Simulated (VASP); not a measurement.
Input of a VASP 6.6.1 run:

Contents of INCAR:

```
ALGO     = Normal         # electronic algorithm
EDIFF    = 1E-7           # SCF threshold, eV
EDIFFG   = -0.08          # ionic threshold
ENCUT    = 600            # plane-wave cutoff, eV
GGA      = PE             # functional
GGA_COMPAT= False        
IBRION   = 2              # ionic algorithm
ISIF     = 3              # what is computed and relaxed
ISMEAR   = 0              # smearing method
LASPH    = True           # aspherical terms in the spheres
LCHARG   = False          # write CHGCAR
LREAL    = False          # projectors in reciprocal space
LWAVE    = False          # write WAVECAR
NELM     = 120            # most SCF steps
NELMIN   = 4            
NSW      = 36             # ionic steps
PREC     = Accurate       # precision mode
SIGMA    = 0.15           # smearing width, eV
```

Contents of KPOINTS:

```
k-points
0
Gamma
  3 3 4
```

Contents of POSCAR:

```
Be2WN3
1.0
    4.6612453700     -2.0270553400      0.0000000000
    4.6612453700      2.0270553400      0.0000000000
   -0.0668900300      0.0000000000      3.1011571200
Be W N
2 1 3
Direct
    0.6566882700      0.6566882700      0.5071920800
    0.3433117300      0.3433117300      0.4928079200
    0.0000000000      0.0000000000      0.0000000000
    0.8597577200      0.8597577200      0.4906698800
    0.5000000000      0.5000000000      0.0000000000
    0.1402422800      0.1402422800      0.5093301200
```

Potentials or basis: VASP PAW PBE potentials, release 64 (Be, W_sv, N).

Run with:

```console
$ cat potpaw_PBE.64/Be/POTCAR potpaw_PBE.64/W_sv/POTCAR potpaw_PBE.64/N/POTCAR > POTCAR
$ mpirun -np 1 vasp_std > vasp.out
```

**Question.** What does it give for the relaxed volume?

**Answer.** 8.74 Å³/atom.

**Question.** Estimate the band gap on the k mesh.

**Answer.** Zero (an odd number of electrons rules out a gap without spin polarisation).

Stress tensor (GPa, compression positive):
```
 0.13  0.00  0.19
 0.00  0.09  0.00
 0.19  0.00 -0.24
```

Caveat: the k points lie up to 0.55 Å⁻¹ apart in the final cell, too coarse for converged energies and pressures of a metal; spin-orbit coupling is left out, which moves the levels of the heavy elements; an odd number of electrons without spin polarisation forces a metal; a magnetic or distorted state may lie lower.

Run time: the PBE cell relaxation behind this (6 atoms in its input) took 3.8 min of wall time on one MPI rank of Intel Xeon 8481C. The host was shared with other jobs.
